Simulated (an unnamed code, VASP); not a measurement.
# TiC: VASP beside the unnamed code

```
Ti C
1.0
    -0.00885    2.18713    2.20265
     2.17659    0.00734    2.18646
     2.18938    2.18374   -0.00545
Ti C
1 1
Direct
  0.00945 0.00326 0.99607
  0.49055 0.49674 0.50393
```

Change from the starting cell: all atoms moved at random, cell strained at random.

Alike in both runs: task single point; functional PBE; k mesh 14 × 14 × 14; occupations gaussian, width 0.1 eV; no spin polarisation.

|  | VASP | unnamed code |
| --- | --- | --- |
| version | VASP 6.6.1 | unnamed code |
| potentials or method | VASP PAW PBE potentials, release 64 (Ti_sv, C) | scalar-relativistic, plane waves, PAW |
| plane-wave cutoff (eV) | 520 | 420 |
| valence electrons in the cell | 16 | 16 |

```tsv
	VASP	unnamed code	unnamed code less VASP
gap on the k mesh at the Fermi level (eV)	none	none	-
pressure (GPa)	-6.7	-6.8	-0.17
traceless stress, the component that is largest in VASP (GPa)	1.62	1.63	+0.006
rms of the force components (eV/Å)	0.278	0.276	-0.0014
```

Atom by atom the forces differ by 0.001 eV/Å (rms over components). A gap of «none» marks a metal or a gap that the smearing closes.
